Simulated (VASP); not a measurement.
# Sr2CuS3 (Immm) in VASP: single point with r2SCAN

Aim: the single point of Sr2CuS3 with r2SCAN.

Everything below comes from runs of VASP 6.6.1. Logs are shortened: lines on timing, memory, paths and dates and some standing lists are left out, and cuts for length are marked.

**1. The cell of the first run**

Symmetry: Immm, No. 71, orthorhombic system. Conventional cell: a = 4.068 Å, b = 4.668 Å, c = 14.927 Å, α = 90.00°, β = 90.00°, γ = 90.00°. Within 3.9 Å of Sr (site symmetry mm2) lie 7 S at 2.98 to 3.10 Å and 4 Cu at 3.79 Å. Cu (site symmetry mmm) has 4 S at 2.30 to 2.33 Å within 3.0 Å. S (site symmetry mm2) has 1 Cu at 2.30 Å and 5 Sr at 2.98 to 3.10 Å within 3.1 Å. Within 3.1 Å of S (site symmetry mmm) lie 2 Cu at 2.33 Å and 4 Sr at 2.98 Å.

**2. Single point, r2SCAN**

POSCAR reads:

```
Sr2CuS3
1.0
    0.0000000000      0.0000000000      4.0675056105
   -0.0000001640     -4.6678839747      0.0000000000
    7.4636764360      2.3339417251     -2.0337528053
Sr Cu S
2 1 3
Direct
    0.3538996798      0.8538996798      0.7077993595
    0.6461003202      0.1461003202      0.2922006405
    0.0000000000      0.5000000000      0.0000000000
    0.1539325726      0.6539325726      0.3078651453
    0.8460674274      0.3460674274      0.6921348547
    0.0000000000      0.0000000000      0.0000000000
```

INCAR.step1 reads:

```
SYSTEM = Sr2CuS3
PREC     = Accurate       ! precision mode
ENCUT    = 520            ! plane-wave cutoff, eV
ISMEAR   = -1             ! smearing method
SIGMA    = 0.05           ! smearing width, eV
LREAL    = .FALSE.        ! projectors in reciprocal space
LASPH    = .TRUE.         ! aspherical terms in the spheres
NELM     = 100            ! most SCF steps
NBANDS   = 34             ! bands
GGA      = PE             ! functional
ALGO     = Normal         ! electronic algorithm
EDIFF    = 1E-4           ! SCF threshold, eV
LWAVE    = .TRUE.         ! write WAVECAR
LCHARG   = .FALSE.        ! write CHGCAR
```

INCAR.step2 reads:

```
SYSTEM = Sr2CuS3
PREC     = Accurate       ! precision mode
ENCUT    = 520            ! plane-wave cutoff, eV
EDIFF    = 1E-7           ! SCF threshold, eV
ISMEAR   = -1             ! smearing method
SIGMA    = 0.05           ! smearing width, eV
LREAL    = .FALSE.        ! projectors in reciprocal space
LASPH    = .TRUE.         ! aspherical terms in the spheres
NELM     = 100            ! most SCF steps
ALGO     = Normal         ! electronic algorithm
ISIF     = 2              ! what is computed and relaxed
LWAVE    = .FALSE.        ! write WAVECAR
LCHARG   = .TRUE.         ! write CHGCAR
METAGGA  = R2SCAN         ! meta-GGA
LMIXTAU  = .TRUE.       
LELF     = .TRUE.         ! ELF
LVHAR    = .TRUE.       
NBANDS   = 34             ! bands
ISTART   = 1
```

KPOINTS reads:

```
regular mesh
0
G
  6 6 6
  0 0 0
```

Potentials or basis: VASP PAW PBE potentials, release 64 (Sr_sv, Cu, S).

On the command line:

```
$ cat potpaw_PBE.64/Sr_sv/POTCAR potpaw_PBE.64/Cu/POTCAR potpaw_PBE.64/S/POTCAR > POTCAR
$ cp INCAR.step1 INCAR
$ mpirun -np 1 vasp_std > vasp.out
$ cp INCAR.step2 INCAR
$ mpirun -np 1 vasp_std > vasp.out
```

OUTCAR:

```text
SYSTEM = Sr2CuS3
   PREC = Accurate
   ENCUT = 520
   EDIFF = 1E-7
   ISMEAR = -1
   LREAL = .FALSE.
   LASPH = .TRUE.
   NELM = 100
   ISIF = 2
   METAGGA = R2SCAN
   ISTART = 1

 ion  position               nearest neighbor table
   1  0.354  0.854  0.708-   6 2.98   6 2.98   4 2.98   5 3.10   5 3.10   5 3.10   5 3.10   3 3.79
                             3 3.79   3 3.79   3 3.79   2 4.36   2 4.38   2 4.38   2 4.38   2 4.38
   2  0.646  0.146  0.292-   6 2.98   6 2.98   5 2.98   4 3.10   4 3.10   4 3.10   4 3.10   3 3.79
                             3 3.79   3 3.79   3 3.79   1 4.36   1 4.38   1 4.38   1 4.38   1 4.38
   3  0.000  0.500  0.000-   4 2.30   5 2.30   6 2.33   6 2.33   2 3.79   1 3.79   2 3.79   1 3.79
                             1 3.79   2 3.79   2 3.79   1 3.79
   4  0.154  0.654  0.308-   3 2.30   1 2.98   2 3.10   2 3.10   2 3.10   2 3.10
   5  0.846  0.346  0.692-   3 2.30   2 2.98   1 3.10   1 3.10   1 3.10   1 3.10
   6  0.000  0.000  0.000-   3 2.33   3 2.33   2 2.98   1 2.98   2 2.98   1 2.98

  LATTYP: Found a body centered orthorhombic cell.
 ALAT       =     4.0675056105
 B/A-ratio  =     1.1476035737
 C/A-ratio  =     3.6699034095

  Lattice vectors:

 A1 = (  -7.4636764360,  -2.3339417251,   2.0337528053)
 A2 = (  -7.4636762720,   2.3339422496,  -2.0337528052)
 A3 = (   7.4636762720,  -2.3339422496,  -2.0337528053)

Analysis of symmetry for initial positions (statically):
=====================================================================
 Subroutine PRICEL returns:
 Original cell was already a primitive cell.

 Routine SETGRP: Setting up the symmetry group for a
 body centered orthorhombic supercell.

 Subroutine GETGRP returns: Found  8 space group operations
 (whereof  8 operations were pure point group operations)
 out of a pool of  8 trial point group operations.

The static configuration has the point symmetry D_2h.

Analysis of symmetry for dynamics (positions and initial velocities):
=====================================================================
 Subroutine PRICEL returns:
 Original cell was already a primitive cell.

 Routine SETGRP: Setting up the symmetry group for a
 body centered orthorhombic supercell.

 Subroutine GETGRP returns: Found  8 space group operations
 (whereof  8 operations were pure point group operations)
 out of a pool of  8 trial point group operations.

The dynamic configuration has the point symmetry D_2h.

 Subroutine INISYM returns: Found  8 space group operations
 (whereof  8 operations are pure point group operations),
 and found     1 'primitive' translations

----------------------------------------------------------------------------------------

                                     Primitive cell

  volume of cell :     141.7102

  direct lattice vectors                    reciprocal lattice vectors
     0.000000000  0.000000000  4.067505610     0.066991115 -0.000000002  0.245850921
    -0.000000164 -4.667883975  0.000000000     0.066991107 -0.214229834  0.000000000
     7.463676436  2.333941725 -2.033752805     0.133982230 -0.000000005  0.000000000

  length of vectors
     4.067505610  4.667883975  8.080216605     0.254814609  0.224459864  0.133982230

  position of ions in fractional coordinates (direct lattice)
     0.353899680  0.853899680  0.707799360
     0.646100320  0.146100320  0.292200640
     1.000000000  0.500000000  0.000000000
     0.153932573  0.653932573  0.307865145
     0.846067427  0.346067427  0.692134855
     0.000000000  0.000000000  0.000000000

  ion indices of the primitive-cell ions
   primitive index   ion index
                 1           1
                 2           2
                 3           3
                 4           4
                 5           5
                 6           6

----------------------------------------------------------------------------------------

 KPOINTS: regular mesh

Automatic generation of k-mesh.
 Grid dimensions read from file:
 generate k-points for:    6    6    6

 Generating k-lattice:

  Cartesian coordinates                     Fractional coordinates (reciprocal lattice)
     0.011165186 -0.000000000  0.040975153     0.166666667 -0.000000000  0.000000000
     0.011165185 -0.035704972  0.000000000     0.000000000  0.166666667  0.000000000
     0.022330372 -0.000000001  0.000000000     0.000000000  0.000000000  0.166666667

  Length of vectors
     0.042469101  0.037409977  0.022330372

  Shift w.r.t. Gamma in fractional coordinates (k-lattice)
     0.000000000  0.000000000  0.000000000

 Subroutine IBZKPT returns following result:
 ===========================================

 Found     46 irreducible k-points:

 Following reciprocal coordinates:
            Coordinates               Weight
  0.000000  0.000000  0.000000      1.000000
  0.166667 -0.000000  0.000000      4.000000
  0.333333 -0.000000  0.000000      4.000000
  0.500000 -0.000000 -0.000000      2.000000
  0.000000  0.166667 -0.000000      4.000000
  0.166667  0.166667 -0.000000      8.000000
[... 16 lines left out ...]
  0.333333 -0.000000  0.166667      4.000000
  0.500000 -0.000000  0.166667      4.000000
 [... further k-points ...]
   k-points           NKPTS =     46   k-points in BZ     NKDIM =     46   number of bands    NBANDS=     34
   number of dos      NEDOS =    301   number of ions     NIONS =      6
   total plane-waves  NPLWV =  64800
   dimension x,y,z NGX =    30 NGY =   36 NGZ =   60
   dimension x,y,z NGXF=    60 NGYF=   72 NGZF=  120
   ions per type =               2   1   3
   NGX,Y,Z   is equivalent  to a cutoff of  12.26, 12.82, 12.34 a.u.
   NGXF,Y,Z  is equivalent  to a cutoff of  24.52, 25.64, 24.69 a.u.
 SYSTEM =  Sr2CuS3
   PREC   = accura    normal or accurate (medium, high low for compatibility)
   ISTART =      1    job   : 0-new  1-cont  2-samecut
   ICHARG =      0    charge: 1-file 2-atom 10-const
   ISPIN  =      1    spin polarized calculation?
   LNONCOLLINEAR =      F non collinear calculations
   LSORBIT =      F    spin-orbit coupling
   LASPH  =      T    aspherical Exc in radial PAW
   ENCUT  =  520.0 eV  38.22 Ry    6.18 a.u.   7.56  8.68 15.02*2*pi/ulx,y,z
   NELM   =    100;   NELMIN=  2; NELMDL=  0     # of ELM steps
   EDIFF  = 0.1E-06   stopping-criterion for ELM
   LREAL  =      F    real-space projection
   EDIFFG = 0.1E-05   stopping-criterion for IOM
   NSW    =      0    number of steps for IOM
   IBRION =     -1    ionic relax: 0-MD 1-quasi-New 2-CG
   NFREE  =      0    steps in history (QN), initial steepest desc. (CG)
   ISIF   =      2    stress and relaxation
   ISYM   =      2    0-nonsym 1-usesym 2-fastsym
   POTIM  = 0.5000    time-step for ionic-motion
   TEBEG  =    0.0;   TEEND  =   0.0 temperature during run
   PSTRESS=    0.0 pullay stress
   NELECT =      49.0000    total number of electrons
   NUPDOWN=      -1.0000    fix difference up-down
   EMIN   =  10.00;   EMAX   =-10.00  energy-range for DOS
   EFERMI =   0.00;   METHOD = LEGACY
   ISMEAR =    -1;   SIGMA  =   0.05  broadening in eV -4-tet -1-fermi 0-gaus
   EFERMI_NEDOS =   21; number of points for ismear=-14 and -15
   IALGO  =     38    algorithm
   IMIX   =      4    mixing-type and parameters
     AMIX     =   0.40;   BMIX     =  1.00
     AMIX_MAG =   1.60;   BMIX_MAG =  1.00
  volume/ion in A,a.u.               =      23.62       159.38
  Fermi-wavevector in a.u.,A,eV,Ry     =   1.149052  2.171394 17.964065  1.320322
  Thomas-Fermi vector in A             =   2.285724
   LORBIT       =      0    0 simple, 1 ext, 2 COOP (PROOUT), +10 PAW based schemes
   METAGGA = R2SCAN    functional components
   LHFCALC =     F    Hartree Fock is set to
   AEXX    =    0.0000 exact exchange contribution
   IVDW    =     0    specifies the selected vdW correction
   LEPSILON=     F    determine dielectric tensor
   LRPA    =     F    only Hartree local field effects (RPA)
 non-spin polarized calculation
  energy-cutoff  :      520.00
  volume of cell :      141.71
 maximum number of plane-waves:      3848
   NGX = 15   NGY = 17   NGZ = 29

 number of electron      49.0000018 magnetization

 Free energy of the ion-electron system (eV)
  ---------------------------------------------------
  ext. energy  EPLUGINS =         0.00000000
  ---------------------------------------------------
  free energy    TOTEN  =       -75.00582316 eV

  energy without entropy =      -75.00553670  energy(sigma->0) =      -75.00567993

 E-fermi :   3.3203     XC(G=0):  -9.8153

 val. band max:        3.0143205640   @ k =   0.3333   0.1667   0.1667
 cond. band min:       3.5297051187   @ k =   0.0000  -0.3333   0.1667
 fundamental gap:      0.5153845547
 Fermi energy:         3.3203398436

 k-point     1 :       0.0000    0.0000    0.0000
  band No.  band energies     occupation
      1     -32.4423      2.00000
      2     -32.4314      2.00000
      3     -14.0929      2.00000
      4     -13.8698      2.00000
      5     -13.8640      2.00000
      6     -13.8258      2.00000
[... 26 lines left out ...]
     33       8.9886      0.00000
     34       9.0335      0.00000

 k-point     2 :       0.1667   -0.0000    0.0000
  band No.  band energies     occupation
      1     -32.4389      2.00000
      2     -32.4294      2.00000
      3     -14.0613      2.00000
      4     -13.9091      2.00000
      5     -13.8571      2.00000
      6     -13.8528      2.00000
[... 26 lines left out ...]
     33       9.2906      0.00000
     34       9.4707      0.00000

 k-point     3 :       0.3333   -0.0000    0.0000
  band No.  band energies     occupation
      1     -32.4317      2.00000
      2     -32.4260      2.00000
      3     -14.0602      2.00000
      4     -14.0298      2.00000
      5     -13.9487      2.00000
      6     -13.8469      2.00000
[... 26 lines left out ...]
     33       9.9262      0.00000
     34      10.2521      0.00000
[... 704 lines left out ...]
 k-point    23 :       0.3333   -0.0000    0.1667
  band No.  band energies     occupation
      1     -32.4307      2.00000
      2     -32.4270      2.00000
      3     -14.0933      2.00000
      4     -14.0151      2.00000
      5     -13.9108      2.00000
      6     -13.8667      2.00000
[... 26 lines left out ...]
     33       9.8471      0.00000
     34      10.2432      0.00000

 k-point    24 :       0.5000   -0.0000    0.1667
  band No.  band energies     occupation
      1     -32.4273      2.00000
      2     -32.4251      2.00000
      3     -14.1424      2.00000
      4     -14.0691      2.00000
      5     -13.9226      2.00000
      6     -13.8615      2.00000
[... 26 lines left out ...]
     33      10.4134      0.00000
     34      10.5904      0.00000

 [... further k-points ...]

------------------------ aborting loop because EDIFF is reached ----------------------------------------

  FORCE on cell =-STRESS in cart. coord.  units (eV):
  Direction    XX          YY          ZZ          XY          YZ          ZX
  --------------------------------------------------------------------------------------
  -------------------------------------------------------------------------------------
  Total        0.1197931      0.0985786      0.1246649     -0.0000000     -0.0000000     -0.0000000
  in kB        1.3543822      1.1145317      1.4094630     -0.0000000     -0.0000000     -0.0000000
  external PRESSURE =       1.2927923 kB  Pullay stress =       0.0000000 kB

 VOLUME and BASIS-vectors are now :
 -----------------------------------------------------------------------------
  energy-cutoff  :      520.00
  volume of cell :      141.71
      direct lattice vectors                 reciprocal lattice vectors
     0.000000000  0.000000000  4.067505610     0.066991115 -0.000000002  0.245850921
    -0.000000164 -4.667883975  0.000000000     0.066991107 -0.214229834  0.000000000
     7.463676436  2.333941725 -2.033752805     0.133982230 -0.000000005  0.000000000

 POSITION                                       TOTAL-FORCE (eV/Angst)
 -----------------------------------------------------------------------------------
      5.28279     -2.33394      0.00000        -0.001469      0.000000      0.000000
      2.18089     -0.00000      2.03375         0.001469     -0.000000     -0.000000
     -0.00000     -2.33394      0.00000        -0.000000     -0.000000      0.000000
      2.29781     -2.33394     -0.00000         0.001011     -0.000000     -0.000000
      5.16587     -0.00000      2.03375        -0.001011      0.000000      0.000000
      0.00000      0.00000      0.00000        -0.000000      0.000000      0.000000
 -----------------------------------------------------------------------------------
    total drift:                               -0.000000     -0.000000      0.000000

  FREE ENERGIE OF THE ION-ELECTRON SYSTEM (eV)
  ---------------------------------------------------
  free  energy   TOTEN  =       -75.0058231555 eV

  energy  without entropy=      -75.0055367043  energy(sigma->0) =      -75.00567993
```

Run time: 10 min. Hardware: 1 thread of AMD EPYC 9R45 (Zen 5), shared host; peak memory 0.37 GiB.

What came out:

| Quantity | Value |
| --- | --- |
| Free energy | -75.0058 eV |
| Pressure | 0.1 GPa |
| Band gap on the k mesh | zero (an odd number of electrons rules out a gap without spin polarisation) |

Caveat: the PAW data sets were made with another functional, which shifts forces and pressure a little; an odd number of electrons without spin polarisation forces a metal; a magnetic or distorted state may lie lower. With open d or f shells a metallic result of r2SCAN can be an artefact of self-interaction; +U or a hybrid may open a gap.

The gap in the log of VASP goes by the Fermi energy; the results here count the filled bands.